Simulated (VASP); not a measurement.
# Cu16H2S in VASP: single point with PBE+D3(BJ)

Aim: the single point of Cu16H2S with PBE+D3(BJ).

All numbers are computed with VASP 6.6.1; they aren't measurements. Logs are shortened: lines on timing, memory, paths and dates and some standing lists are left out, and cuts for length are marked.

**1. The cell of the first run**

The cell holds a slab with vacuum, 19 atoms: a = 5.105 Å, b = 5.105 Å, c = 21.915 Å, α = 90.00°, β = 90.00°, γ = 90.00°.

**2. Single point, PBE+D3(BJ)**

File INCAR:

```
SYSTEM = Cu16H2S
PREC = Accurate
ENCUT = 520
EDIFF = 1E-6
ISMEAR = 1
SIGMA = 0.1
LREAL = .False.
LASPH = .True.
NELM = 120
ALGO = Normal
ISIF = 2
LWAVE = .False.
LCHARG = .True.
GGA = PE
IVDW = 12
LELF = .True.
LVHAR = .True.
NBANDS = 107
GGA_COMPAT = .False.
NELMDL = -8
```

File KPOINTS:

```
Automatic mesh
0
Gamma
  2 2 1
  0 0 0
```

File POSCAR:

```
Cu16H2S
1.0
    5.1053109602      0.0000000000      0.0000000000
    0.0000000000      5.1053109602      0.0000000000
    0.0000000000      0.0000000000     21.9150000000
Cu S H
16 1 2
Direct
    0.2500000000      0.2500000000      0.1140771200
    0.7500000000      0.2500000000      0.1140771200
    0.2500000000      0.7500000000      0.1140771200
    0.7500000000      0.7500000000      0.1140771200
    0.0000000000      0.0000000000      0.1964407900
    0.5000000000      0.0000000000      0.1964407900
    0.0000000000      0.5000000000      0.1964407900
    0.5000000000      0.5000000000      0.1964407900
    0.2479303900      0.2480018400      0.2774733200
    0.7522919600      0.2476924800      0.2777296500
    0.2477007100      0.7522458900      0.2777506600
    0.7521942300      0.7522343000      0.2775770500
   -0.0004171100     -0.0000254200      0.3623368700
    0.5000226000      0.0006238500      0.3556833700
    0.0003610100      0.4999149100      0.3557168000
    0.5003861200      0.5003424900      0.3559072400
   -0.0004491100     -0.0100066900      0.4697059500
   -0.0047870200      0.2474501800      0.4857186000
    0.2584442500      0.9695598500      0.4836227500
```

Potentials or basis: VASP PAW PBE potentials, release 64 (Cu, S, H).

Command:

```console
> cat potpaw_PBE.64/Cu/POTCAR potpaw_PBE.64/S/POTCAR potpaw_PBE.64/H/POTCAR > POTCAR
> mpirun -np 1 vasp_std > vasp.out
```

OUTCAR:

```text
SYSTEM = Cu16H2S
   PREC = Accurate
   ENCUT = 520
   EDIFF = 1E-6
   ISMEAR = 1
   LREAL = .False.
   LASPH = .True.
   NELM = 120
   ISIF = 2
   GGA = PE
   IVDW = 12
   NELMDL = -8
 IVDW          = 12

 ion  position               nearest neighbor table
   1  0.250  0.250  0.114-   5 2.55   6 2.55   7 2.55   8 2.55   2 2.55   3 2.55   3 2.55   2 2.55

   2  0.750  0.250  0.114-   5 2.55   6 2.55   7 2.55   8 2.55   1 2.55   4 2.55   4 2.55   1 2.55

   3  0.250  0.750  0.114-   5 2.55   6 2.55   7 2.55   8 2.55   1 2.55   4 2.55   1 2.55   4 2.55
[... 23 lines left out ...]
  15  0.000  0.500  0.356-  11 2.48  10 2.49   9 2.49  12 2.49  16 2.55  16 2.55  13 2.56  13 2.56

  16  0.500  0.500  0.356-  11 2.50  10 2.50  12 2.50   9 2.51  14 2.55  15 2.55  15 2.55  14 2.55

  17  1.000  0.990  0.470-  19 1.36  18 1.36  13 2.35
  18  0.995  0.247  0.486-  17 1.36
  19  0.258  0.970  0.484-  17 1.36

  LATTYP: Found a simple tetragonal cell.
 ALAT       =     5.1053109602
 C/A-ratio  =     4.2925886730

  Lattice vectors:

 A1 = (   5.1053109602,   0.0000000000,   0.0000000000)
 A2 = (   0.0000000000,   5.1053109602,   0.0000000000)
 A3 = (   0.0000000000,   0.0000000000,  21.9150000000)

Analysis of symmetry for initial positions (statically):
=====================================================================
 Subroutine PRICEL returns:
 Original cell was already a primitive cell.

 Routine SETGRP: Setting up the symmetry group for a
 simple tetragonal supercell.

 Subroutine GETGRP returns: Found  1 space group operations
 (whereof  1 operations were pure point group operations)
 out of a pool of 16 trial point group operations.

The static configuration has the point symmetry C_1 .

Analysis of symmetry for dynamics (positions and initial velocities):
=====================================================================
 Subroutine PRICEL returns:
 Original cell was already a primitive cell.

 Routine SETGRP: Setting up the symmetry group for a
 simple tetragonal supercell.

 Subroutine GETGRP returns: Found  1 space group operations
 (whereof  1 operations were pure point group operations)
 out of a pool of 16 trial point group operations.

The dynamic configuration has the point symmetry C_1 .

 Subroutine INISYM returns: Found  1 space group operations
 (whereof  1 operations are pure point group operations),
 and found     1 'primitive' translations

----------------------------------------------------------------------------------------
[... 113 lines left out ...]
   ISYM   =      2    0-nonsym 1-usesym 2-fastsym
   POTIM  = 0.5000    time-step for ionic-motion
   TEBEG  =    0.0;   TEEND  =   0.0 temperature during run
   PSTRESS=    0.0 pullay stress
   NELECT =     184.0000    total number of electrons
   NUPDOWN=      -1.0000    fix difference up-down
   EMIN   =  10.00;   EMAX   =-10.00  energy-range for DOS
   EFERMI =   0.00;   METHOD = LEGACY
   ISMEAR =     1;   SIGMA  =   0.10  broadening in eV -4-tet -1-fermi 0-gaus
   EFERMI_NEDOS =   21; number of points for ismear=-14 and -15
   IALGO  =     38    algorithm
   IMIX   =      4    mixing-type and parameters
     AMIX     =   0.40;   BMIX     =  1.00
     AMIX_MAG =   1.60;   BMIX_MAG =  1.00
  volume/ion in A,a.u.               =      30.06       202.88
  Fermi-wavevector in a.u.,A,eV,Ry     =   1.122239  2.120725 17.135464  1.259421
  Thomas-Fermi vector in A             =   2.258898
   LORBIT       =      0    0 simple, 1 ext, 2 COOP (PROOUT), +10 PAW based schemes
   GGA     = PE    functional components
   LHFCALC =     F    Hartree Fock is set to
   AEXX    =    0.0000 exact exchange contribution
   IVDW    =    12    specifies the selected vdW correction
   LEPSILON=     F    determine dielectric tensor
   LRPA    =     F    only Hartree local field effects (RPA)
 non-spin polarized calculation
 Methfessel and Paxton  Order N= 1 SIGMA  =   0.10
  energy-cutoff  :      520.00
  volume of cell :      571.20
 maximum number of plane-waves:     15437
 NGX is ok and might be reduce to    40

 number of electron     183.9999769 magnetization

 Free energy of the ion-electron system (eV)
  ---------------------------------------------------
  ext. energy  EPLUGINS =         0.00000000
  ---------------------------------------------------
  free energy    TOTEN  =       -65.53752358 eV

  energy without entropy =      -65.55147831  energy(sigma->0) =      -65.54217515

 E-fermi :   0.4187     XC(G=0):  -5.6460

 val. band max:        0.2886136704   @ k =   0.0000   0.0000   0.0000
 cond. band min:       0.5042108811   @ k =   0.5000   0.5000   0.0000
 fundamental gap:      0.2155972106
 Fermi energy:         0.4187061426

 k-point     1 :       0.0000    0.0000    0.0000
  band No.  band energies     occupation
      1     -15.3366      2.00000
      2      -8.6587      2.00000
      3      -7.4644      2.00000
      4      -6.9647      2.00000
      5      -6.1343      2.00000
      6      -4.9715      2.00000
[... 417 lines left out ...]
    103       4.6008      0.00000
    104       5.2981      0.00000
 [bands above 104 left out]

------------------------ aborting loop because EDIFF is reached ----------------------------------------

 Edisp (eV)   -7.00073

 E8    (eV) :    -3.0889

  FORCE on cell =-STRESS in cart. coord.  units (eV):
  Direction    XX          YY          ZZ          XY          YZ          ZX
  --------------------------------------------------------------------------------------
  -------------------------------------------------------------------------------------
  Total     -10.37731   -10.36020    -1.33804     0.04196     0.03149     0.02449
  in kB     -29.10781   -29.05982    -3.75312     0.11768     0.08834     0.06869
  external pressure =      -20.64 kB  Pullay stress =        0.00 kB

 VOLUME and BASIS-vectors are now :
 -----------------------------------------------------------------------------
  energy-cutoff  :      520.00
  volume of cell :      571.20
      direct lattice vectors                 reciprocal lattice vectors
     5.105310960  0.000000000  0.000000000     0.195874455  0.000000000  0.000000000
     0.000000000  5.105310960  0.000000000     0.000000000  0.195874455  0.000000000
     0.000000000  0.000000000 21.915000000     0.000000000  0.000000000  0.045630846

 POSITION                                       TOTAL-FORCE (eV/Angst)
 -----------------------------------------------------------------------------------
      1.27633      1.27633      2.50000        -0.037419     -0.037429      0.256640
      3.82898      1.27633      2.50000         0.037231     -0.037889      0.259488
      1.27633      3.82898      2.50000        -0.037757      0.037197      0.259508
      3.82898      3.82898      2.50000         0.037943      0.038016      0.264430
      0.00000      0.00000      4.30500         0.003739      0.000581     -0.400146
      2.55266      0.00000      4.30500        -0.003256     -0.003078     -0.317203
[... 11 lines left out ...]
      5.08087      1.26331     10.64452        -0.009900     -0.012687     -0.005701
      1.31944      4.94990     10.59859        -0.018900     -0.002735     -0.005670
 -----------------------------------------------------------------------------------
    total drift:                                0.000333      0.000965     -0.001732

  FREE ENERGIE OF THE ION-ELECTRON SYSTEM (eV)
  ---------------------------------------------------
  free  energy   TOTEN  =       -72.5382502955 eV

  energy  without entropy=      -72.5522050334  energy(sigma->0) =      -72.54290187
```

stdout:

```text
POSCAR found type information on POSCAR CuS H
 POSCAR found :  3 types and      19 ions
 scaLAPACK will be used
 -----------------------------------------------------------------------------
|                                                                             |
|                                                                             |
|     You have a (more or less) 'large supercell' and for larger cells it     |
|     might be more efficient to use real-space projection operators.         |
|     Therefore, try LREAL= Auto in the INCAR file.                           |
|     Mind: For very accurate calculation, you might also keep the            |
|     reciprocal projection scheme (i.e. LREAL=.FALSE.).                      |
|                                                                             |
 -----------------------------------------------------------------------------

 LDA part: xc-table for (Slater+PW92), standard interpolation
 POSCAR, INCAR and KPOINTS ok, starting setup
 FFT: planning ... GRIDC
 FFT: planning ... GRID_SOFT
 FFT: planning ... GRID
 WAVECAR not read
 entering main loop
```

Wall time 14 min (1 thread of Intel Xeon 8481C, shared host); peak memory 0.68 GiB.

What came out:

```yaml
Free_energy: -72.5383 eV
Largest_force: 0.400 eV/Å
Band_gap_on_the_k_mesh: zero (bands 92 and 93 overlap by 0.84 eV)
Dispersion_energy_per_atom: -0.368 eV
```

Forces on the atoms (eV/Å):
```
Cu  -0.037 -0.037  0.257
Cu   0.037 -0.038  0.259
Cu  -0.038  0.037  0.260
Cu   0.038  0.038  0.264
Cu   0.004  0.001 -0.400
Cu  -0.003 -0.003 -0.317
Cu  -0.004  0.000 -0.317
Cu   0.005  0.004 -0.228
Cu  -0.029 -0.031  0.050
Cu   0.033 -0.026  0.012
Cu  -0.027  0.034  0.013
Cu   0.029  0.027  0.035
Cu  -0.009 -0.008 -0.132
Cu   0.000  0.004  0.052
Cu   0.010 -0.002  0.052
Cu  -0.026 -0.022  0.053
S    0.048  0.037  0.099
H   -0.010 -0.013 -0.006
H   -0.019 -0.003 -0.006
```

Caveat: the k points lie up to 0.62 Å⁻¹ apart, too coarse for converged energies and pressures of a metal; there is no dipole correction, which matters where the two faces differ.

The gap in the log of VASP goes by the Fermi energy; the results here count the filled bands.